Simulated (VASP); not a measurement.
A run of VASP 6.6.1:

Contents of POSCAR:

```
Cs2NaInAs6
1.0
    0.0000000000      4.8091480000      4.8091480000
    4.8091480000      0.0000000000      4.8091480000
    4.8091480000      4.8091480000      0.0000000000
Cs In Na As
2 1 1 6
Direct
    0.2500000000      0.2500000000      0.2500000000
    0.7500000000      0.7500000000      0.7500000000
    0.0000000000      0.0000000000      0.0000000000
    0.5000000000      0.5000000000      0.5000000000
    0.7710000000      0.2290000000      0.2290000000
    0.2290000000      0.7710000000      0.2290000000
    0.2290000000      0.7710000000      0.7710000000
    0.7710000000      0.2290000000      0.7710000000
    0.2290000000      0.2290000000      0.7710000000
    0.7710000000      0.7710000000      0.2290000000
```

File INCAR.step1:

```
ALGO     = Normal         # electronic algorithm
EDIFF    = 1E-6           # SCF threshold, eV
ENCUT    = 400            # plane-wave cutoff, eV
GGA      = PE             # functional
GGA_COMPAT= False        
ISIF     = 2              # what is computed and relaxed
ISMEAR   = -1             # smearing method
LASPH    = True           # aspherical terms in the spheres
LCHARG   = True           # write CHGCAR
LORBIT   = 11             # projections on sites
LREAL    = False          # projectors in reciprocal space
LWAVE    = False          # write WAVECAR
NBANDS   = 45             # bands
NEDOS    = 2001           # points of the DOS
NELM     = 120            # most SCF steps
PREC     = Accurate       # precision mode
SIGMA    = 0.1            # smearing width, eV
```

The input KPOINTS.step1:

```
k-points
0
Gamma
  6 6 6
```

INCAR.step2

```
ALGO     = Normal         # electronic algorithm
EDIFF    = 1E-6           # SCF threshold, eV
ENCUT    = 400            # plane-wave cutoff, eV
GGA      = PE             # functional
GGA_COMPAT= False        
ICHARG   = 11             # starting density
ISIF     = 2              # what is computed and relaxed
ISMEAR   = -5             # smearing method
LASPH    = True           # aspherical terms in the spheres
LCHARG   = False          # write CHGCAR
LORBIT   = 11             # projections on sites
LREAL    = False          # projectors in reciprocal space
LWAVE    = False          # write WAVECAR
NEDOS    = 2001           # points of the DOS
NELM     = 120            # most SCF steps
PREC     = Accurate       # precision mode
SIGMA    = 0.1            # smearing width, eV
```

KPOINTS.step2

```
k-points
0
Gamma
  9 9 9
```

Potentials or basis: VASP PAW PBE potentials, release 64 (Cs_sv, In_d, Na_pv, As).

Command:

```sh
$ cat potpaw_PBE.64/Cs_sv/POTCAR potpaw_PBE.64/In_d/POTCAR potpaw_PBE.64/Na_pv/POTCAR potpaw_PBE.64/As/POTCAR > POTCAR
$ cp INCAR.step1 INCAR
$ cp KPOINTS.step1 KPOINTS
$ mpirun -np 1 vasp_std > vasp.out
$ cp INCAR.step2 INCAR
$ cp KPOINTS.step2 KPOINTS
$ mpirun -np 1 vasp_std > vasp.out
```

Hardware: 1 thread of Intel Xeon 8481C, on a shared host.

Question: How long does it take, and how much memory?

Answer: It took 5.6 min on 1 thread of Intel Xeon 8481C (shared host), peak memory 0.43 GiB. Counts: k points 35.
